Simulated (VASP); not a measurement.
Write the native input for VASP 6.6.1 that does the following.

- Task: single point
- Functional: PBEsol
- Potentials or basis: VASP PAW PBE potentials, release 64 (V_sv, N)
- Cutoff: 520 eV
- k mesh: 16 × 16 × 16
- Occupations: gaussian, width 0.15 eV
- Spin: no spin polarisation
- Dipole correction: no
- Further INCAR settings: ALGO = Normal; EDIFF = 1e-06; NBANDS = 32

The structure of VN2 lies in POSCAR:

```
VN2
1.0
   -2.1676032501      2.0930419589      2.4552814625
    2.1676032501     -2.0930419589      2.4552814625
    2.1676032501      2.0930419589     -2.4552814625
V N
2 4
Direct
    0.2500000000      0.2500000000      0.0000000000
    0.7500000000      0.7500000000      0.0000000000
    0.1142608421      0.6142608421      0.7285216842
    0.6142608421      0.8857391579      0.5000000000
    0.8857391579      0.3857391579      0.2714783158
    0.3857391579      0.1142608421      0.5000000000
```

This cell differs from its parent crystal: strain +0.0175 x Voigt [1, -1, 0, 0, 0, 0].

One way to write it, as run:

INCAR

```
PREC     = Accurate       # precision mode
ENCUT    = 520            # plane-wave cutoff, eV
EDIFF    = 1E-6           # SCF threshold, eV
ISMEAR   = 0              # smearing method
SIGMA    = 0.15           # smearing width, eV
LREAL    = False          # projectors in reciprocal space
LASPH    = True           # aspherical terms in the spheres
NELM     = 100            # most SCF steps
ALGO     = Normal         # electronic algorithm
ISIF     = 2              # what is computed and relaxed
LWAVE    = False          # write WAVECAR
LCHARG   = False          # write CHGCAR
GGA      = PS             # functional
NBANDS   = 32             # bands
```

KPOINTS

```
regular mesh
0
Gamma
  16 16 16
```

Potentials or basis: VASP PAW PBE potentials, release 64 (V_sv, N).

The run is started by

```bash
$ cat potpaw_PBE.64/V_sv/POTCAR potpaw_PBE.64/N/POTCAR > POTCAR
$ mpirun -np 1 vasp_std > vasp.out
```

It gave:

```json
{
  "Pressure": "1.3 GPa",
  "Largest force": "0.205 eV/Å",
  "Band gap on the k mesh": "zero (bands 23 and 24 overlap by 0.49 eV)"
}
```

Caveat: the cell differs from its parent crystal (strain +0.0175 x Voigt [1, -1, 0, 0, 0, 0]); the PAW data sets were made with another functional, which shifts forces and pressure a little; the run has no spin polarisation.

Run time: 6 min on 1 thread of Intel(R) Xeon(R) 6975P-C (Granite Rapids), on a shared host, peak memory 0.71 GiB.
